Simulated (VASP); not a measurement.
# Al2Cu (Imm2) in VASP: single point with PBEsol

Aim: the single point of Al2Cu with PBEsol.

Program: VASP 6.6.1. These are calculated values, not measurements. Logs are shortened: lines on timing, memory, paths and dates and some standing lists are left out, and cuts for length are marked.

### 1 The cell of the first run

Symmetry: Imm2, No. 44, orthorhombic system. Conventional cell: a = 4.049 Å, b = 5.726 Å, c = 4.049 Å, α = 90.00°, β = 90.00°, γ = 90.00°. Al (site symmetry m) has 4 Cu at 2.42 to 2.54 Å and 6 Al at 2.86 Å within 3.2 Å. Within 3.2 Å of Cu (site symmetry mm2) lie 8 Al at 2.42 to 2.54 Å.

### 2 Single point, PBEsol (atoms displaced along several vibrational modes)

INCAR

```
SYSTEM = Al2Cu
PREC = Accurate
ENCUT = 520
EDIFF = 1E-7
ISMEAR = 0
SIGMA = 0.15
LREAL = .False.
LASPH = .True.
NELM = 60
ALGO = Fast
ISIF = 2
LWAVE = .False.
LCHARG = .False.
GGA = PS
NBANDS = 16
```

KPOINTS

```
regular mesh
0
Gamma
  14 14 14
  0 0 0
```

POSCAR

```
Al2Cu
1.0
   -2.0246107077      2.0246107077      2.8631594530
    2.0246107077     -2.0246107077      2.8631594530
    2.0246107077      2.0246107077     -2.8631594530
Al Cu
2 1
Direct
    0.7500000000      0.2405700968      0.4905700968
    0.2500000000      0.7405700968      0.4905700968
    0.5000000000      0.5080078462      0.0080078462
```

Potentials or basis: VASP PAW PBE potentials, release 64 (Al, Cu).

Launch:

```bash
> cat potpaw_PBE.64/Al/POTCAR potpaw_PBE.64/Cu/POTCAR > POTCAR
> mpirun -np 1 vasp_std > vasp.out
```

OUTCAR:

```text
SYSTEM = Al2Cu
   PREC = Accurate
   ENCUT = 520
   EDIFF = 1E-7
   ISMEAR = 0
   LREAL = .False.
   LASPH = .True.
   NELM = 60
   ISIF = 2
   GGA = PS

 ion  position               nearest neighbor table
   1  0.750  0.241  0.491-   3 2.42   3 2.48   3 2.48   3 2.54   2 2.86   2 2.86   2 2.86   2 2.86
                             2 2.86   2 2.86
   2  0.250  0.741  0.491-   3 2.42   3 2.48   3 2.48   3 2.54   1 2.86   1 2.86   1 2.86   1 2.86
                             1 2.86   1 2.86
   3  0.500  0.508  0.008-   1 2.42   2 2.42   1 2.48   2 2.48   2 2.48   1 2.48   2 2.54   1 2.54

  LATTYP: Found a body centered tetragonal cell.
 ALAT       =     4.0492214154
 C/A-ratio  =     1.4141777686

  Lattice vectors:

 A1 = (  -2.0246107077,   2.0246107077,   2.8631594530)
 A2 = (   2.0246107077,  -2.0246107077,   2.8631594530)
 A3 = (   2.0246107077,   2.0246107077,  -2.8631594530)

Analysis of symmetry for initial positions (statically):
=====================================================================
 Subroutine PRICEL returns:
 Original cell was already a primitive cell.

 Routine SETGRP: Setting up the symmetry group for a
 body centered tetragonal supercell.

 Subroutine GETGRP returns: Found  4 space group operations
 (whereof  4 operations were pure point group operations)
 out of a pool of 16 trial point group operations.

The static configuration has the point symmetry C_2v.

Analysis of symmetry for dynamics (positions and initial velocities):
=====================================================================
 Subroutine PRICEL returns:
 Original cell was already a primitive cell.

 Routine SETGRP: Setting up the symmetry group for a
 body centered tetragonal supercell.

 Subroutine GETGRP returns: Found  4 space group operations
 (whereof  4 operations were pure point group operations)
 out of a pool of 16 trial point group operations.

The dynamic configuration has the point symmetry C_2v.

 Subroutine INISYM returns: Found  4 space group operations
 (whereof  4 operations are pure point group operations),
 and found     1 'primitive' translations

----------------------------------------------------------------------------------------

                                     Primitive cell

  volume of cell :      46.9449

  direct lattice vectors                    reciprocal lattice vectors
    -2.024610708  2.024610708  2.863159453     0.000000000  0.246961057  0.174632258
     2.024610708 -2.024610708  2.863159453     0.246961057  0.000000000  0.174632258
     2.024610708  2.024610708 -2.863159453     0.246961057  0.246961057  0.000000000

  length of vectors
     4.049170173  4.049170173  4.049170173     0.302466840  0.302466840  0.349255676

  position of ions in fractional coordinates (direct lattice)
     0.750000000  0.240570097  0.490570097
     0.250000000  0.740570097  0.490570097
     0.500000000  0.508007846  0.008007846

  ion indices of the primitive-cell ions
   primitive index   ion index
                 1           1
                 2           2
                 3           3

----------------------------------------------------------------------------------------

 KPOINTS: regular mesh

Automatic generation of k-mesh.
 Grid dimensions read from file:
 generate k-points for:   14   14   14

 Generating k-lattice:

  Cartesian coordinates                     Fractional coordinates (reciprocal lattice)
     0.000000000  0.017640075  0.012473733     0.071428571  0.000000000 -0.000000000
     0.017640075  0.000000000  0.012473733     0.000000000  0.071428571 -0.000000000
     0.017640075  0.017640075  0.000000000     0.000000000  0.000000000  0.071428571

  Length of vectors
     0.021604774  0.021604774  0.024946834

  Shift w.r.t. Gamma in fractional coordinates (k-lattice)
     0.000000000  0.000000000  0.000000000

 Subroutine IBZKPT returns following result:
 ===========================================

 Found    428 irreducible k-points:

 Following reciprocal coordinates:
            Coordinates               Weight
  0.000000  0.000000  0.000000      1.000000
  0.071429  0.000000  0.000000      4.000000
  0.000000  0.071429  0.000000      4.000000
  0.142857  0.000000 -0.000000      4.000000
  0.000000  0.142857 -0.000000      4.000000
  0.214286 -0.000000  0.000000      4.000000
[... 16 lines left out ...]
  0.357143  0.071429  0.000000      8.000000
 -0.000000  0.428571 -0.071429      8.000000
 [... further k-points ...]
   k-points           NKPTS =    428   k-points in BZ     NKDIM =    428   number of bands    NBANDS=     16
   number of dos      NEDOS =    301   number of ions     NIONS =      3
   total plane-waves  NPLWV =  27000
   dimension x,y,z NGX =    30 NGY =   30 NGZ =   30
   dimension x,y,z NGXF=    60 NGYF=   60 NGZF=   60
   ions per type =               2   1
   NGX,Y,Z   is equivalent  to a cutoff of  12.32, 12.32, 12.32 a.u.
   NGXF,Y,Z  is equivalent  to a cutoff of  24.63, 24.63, 24.63 a.u.
 SYSTEM =  Al2Cu
   PREC   = accura    normal or accurate (medium, high low for compatibility)
   ISTART =      0    job   : 0-new  1-cont  2-samecut
   ICHARG =      2    charge: 1-file 2-atom 10-const
   ISPIN  =      1    spin polarized calculation?
   LNONCOLLINEAR =      F non collinear calculations
   LSORBIT =      F    spin-orbit coupling
   LASPH  =      T    aspherical Exc in radial PAW
   ENCUT  =  520.0 eV  38.22 Ry    6.18 a.u.   7.53  7.53  7.53*2*pi/ulx,y,z
   NELM   =     60;   NELMIN=  2; NELMDL= -5     # of ELM steps
   EDIFF  = 0.1E-06   stopping-criterion for ELM
   LREAL  =      F    real-space projection
   EDIFFG = 0.1E-05   stopping-criterion for IOM
   NSW    =      0    number of steps for IOM
   IBRION =     -1    ionic relax: 0-MD 1-quasi-New 2-CG
   NFREE  =      0    steps in history (QN), initial steepest desc. (CG)
   ISIF   =      2    stress and relaxation
   ISYM   =      2    0-nonsym 1-usesym 2-fastsym
   POTIM  = 0.5000    time-step for ionic-motion
   TEBEG  =    0.0;   TEEND  =   0.0 temperature during run
   PSTRESS=    0.0 pullay stress
   NELECT =      17.0000    total number of electrons
   NUPDOWN=      -1.0000    fix difference up-down
   EMIN   =  10.00;   EMAX   =-10.00  energy-range for DOS
   EFERMI =   0.00;   METHOD = LEGACY
   ISMEAR =     0;   SIGMA  =   0.15  broadening in eV -4-tet -1-fermi 0-gaus
   EFERMI_NEDOS =   21; number of points for ismear=-14 and -15
   IALGO  =     68    algorithm
   IMIX   =      4    mixing-type and parameters
     AMIX     =   0.40;   BMIX     =  1.00
     AMIX_MAG =   1.60;   BMIX_MAG =  1.00
  volume/ion in A,a.u.               =      15.65       105.60
  Fermi-wavevector in a.u.,A,eV,Ry     =   1.166886  2.205094 18.525992  1.361622
  Thomas-Fermi vector in A             =   2.303393
   LORBIT       =      0    0 simple, 1 ext, 2 COOP (PROOUT), +10 PAW based schemes
   GGA     = PS    functional components
   LHFCALC =     F    Hartree Fock is set to
   AEXX    =    0.0000 exact exchange contribution
   IVDW    =     0    specifies the selected vdW correction
   LEPSILON=     F    determine dielectric tensor
   LRPA    =     F    only Hartree local field effects (RPA)
 non-spin polarized calculation
 RMM-DIIS sequential band-by-band and
 Gauss-broadening in eV      SIGMA  =   0.15
  energy-cutoff  :      520.00
  volume of cell :       46.94
 maximum number of plane-waves:      1295
   NGX = 15   NGY = 15   NGZ = 15

 number of electron      17.0000003 magnetization

 Free energy of the ion-electron system (eV)
  ---------------------------------------------------
  ext. energy  EPLUGINS =         0.00000000
  ---------------------------------------------------
  free energy    TOTEN  =       -12.99898275 eV

  energy without entropy =      -12.98854745  energy(sigma->0) =      -12.99376510

 E-fermi :   7.1050     XC(G=0): -10.6344

 val. band max:        7.0893281160   @ k =   0.4286   0.0714   0.0000
 cond. band min:       7.1264008136   @ k =   0.0000   0.1429  -0.0000
 fundamental gap:      0.0370726976
 Fermi energy:         7.1050275213

 k-point     1 :       0.0000    0.0000    0.0000
  band No.  band energies     occupation
      1      -3.2028      2.00000
      2       2.4649      2.00000
      3       2.4697      2.00000
      4       2.4701      2.00000
      5       3.0352      2.00000
      6       3.0371      2.00000
[... 8 lines left out ...]
     15      14.1203      0.00000
     16      14.1230      0.00000

 k-point     2 :       0.0714    0.0000    0.0000
  band No.  band energies     occupation
      1      -3.1337      2.00000
      2       2.4473      2.00000
      3       2.4760      2.00000
      4       2.4808      2.00000
      5       3.0323      2.00000
      6       3.0342      2.00000
[... 8 lines left out ...]
     15      13.3638      0.00000
     16      13.9460      0.00000

 k-point     3 :       0.0000    0.0714    0.0000
  band No.  band energies     occupation
      1      -3.1337      2.00000
      2       2.4442      2.00000
      3       2.4795      2.00000
      4       2.4805      2.00000
      5       3.0322      2.00000
      6       3.0342      2.00000
[... 8 lines left out ...]
     15      13.3618      0.00000
     16      13.9407      0.00000

 k-point     4 :       0.1429    0.0000   -0.0000
  band No.  band energies     occupation
      1      -2.9270      2.00000
      2       2.3792      2.00000
      3       2.5053      2.00000
      4       2.5100      2.00000
      5       3.0263      2.00000
      6       3.0281      2.00000
[... 8 lines left out ...]
     15      13.1500      0.00000
     16      13.6389      0.00000
[... 324 lines left out ...]
 k-point    22 :       0.0000    0.3571   -0.0714
  band No.  band energies     occupation
      1      -1.8711      2.00000
      2       1.9456      2.00000
      3       2.5773      2.00000
      4       2.6128      2.00000
      5       3.0044      2.00000
      6       3.0751      2.00000
[... 8 lines left out ...]
     15      14.3253      0.00000
     16      16.5326      0.00000

 k-point    23 :       0.3571    0.0714    0.0000
  band No.  band energies     occupation
      1      -1.2521      2.00000
      2       1.4833      2.00000
      3       2.5883      2.00000
      4       2.6282      2.00000
      5       3.0385      2.00000
      6       3.0931      2.00000
[... 8 lines left out ...]
     15      15.4402      0.00000
     16      17.6107      0.00000

 k-point    24 :      -0.0000    0.4286   -0.0714
  band No.  band energies     occupation
      1      -1.2518      2.00000
      2       1.4830      2.00000
      3       2.5906      2.00000
      4       2.6295      2.00000
      5       3.0372      2.00000
      6       3.0938      2.00000
[... 8 lines left out ...]
     15      15.4376      0.00000
     16      17.6095      0.00000

 [... further k-points ...]
[... 5 lines left out ...]
  --------------------------------------------------------------------------------------
  -------------------------------------------------------------------------------------
  Total        0.1777678      0.0611128      0.1491139      0.0000000      0.0000000      0.0000000
  in kB        6.0670155      2.0857106      5.0890884      0.0000000      0.0000000      0.0000000
  external PRESSURE =       4.4139382 kB  Pullay stress =       0.0000000 kB

 VOLUME and BASIS-vectors are now :
 -----------------------------------------------------------------------------
  energy-cutoff  :      520.00
  volume of cell :       46.94
      direct lattice vectors                 reciprocal lattice vectors
    -2.024610708  2.024610708  2.863159453     0.000000000  0.246961057  0.174632258
     2.024610708 -2.024610708  2.863159453     0.246961057  0.000000000  0.174632258
     2.024610708  2.024610708 -2.863159453     0.246961057  0.246961057  0.000000000

 POSITION                                       TOTAL-FORCE (eV/Angst)
 -----------------------------------------------------------------------------------
     -0.03818      2.02461      1.43158         0.268878      0.000000      0.031217
      1.98643     -0.00000      1.43158         0.268878      0.000000     -0.031217
      0.03243     -0.00000      2.86316        -0.537755     -0.000000     -0.000000
 -----------------------------------------------------------------------------------
    total drift:                               -0.000002      0.000001      0.000001

  FREE ENERGIE OF THE ION-ELECTRON SYSTEM (eV)
  ---------------------------------------------------
  free  energy   TOTEN  =       -12.9989827461 eV

  energy  without entropy=      -12.9885474531  energy(sigma->0) =      -12.99376510
```

Run time: 3.7 min. Hardware: 1 thread of Intel Xeon 6975P-C (Granite Rapids), shared host; peak memory 0.42 GiB.

Results:

| Quantity | Value |
| --- | --- |
| Free energy | -12.9990 eV |
| Pressure | 0.4 GPa |
| Largest force | 0.538 eV/Å |
| Band gap on the k mesh | zero (an odd number of electrons rules out a gap without spin polarisation) |

Forces in eV/Å, atoms in the order of the input:
```
Al   0.269  0.000  0.031
Al   0.269  0.000 -0.031
Cu  -0.538  0.000  0.000
```

Stress tensor (GPa, compression positive):
```
0.61 0.00 0.00
0.00 0.21 0.00
0.00 0.00 0.51
```

Caveat: the cell differs from its parent crystal (atoms displaced along several vibrational modes); the PAW data sets were made with another functional, which shifts forces and pressure a little.

The gap in the log of VASP goes by the Fermi energy; the results here count the filled bands.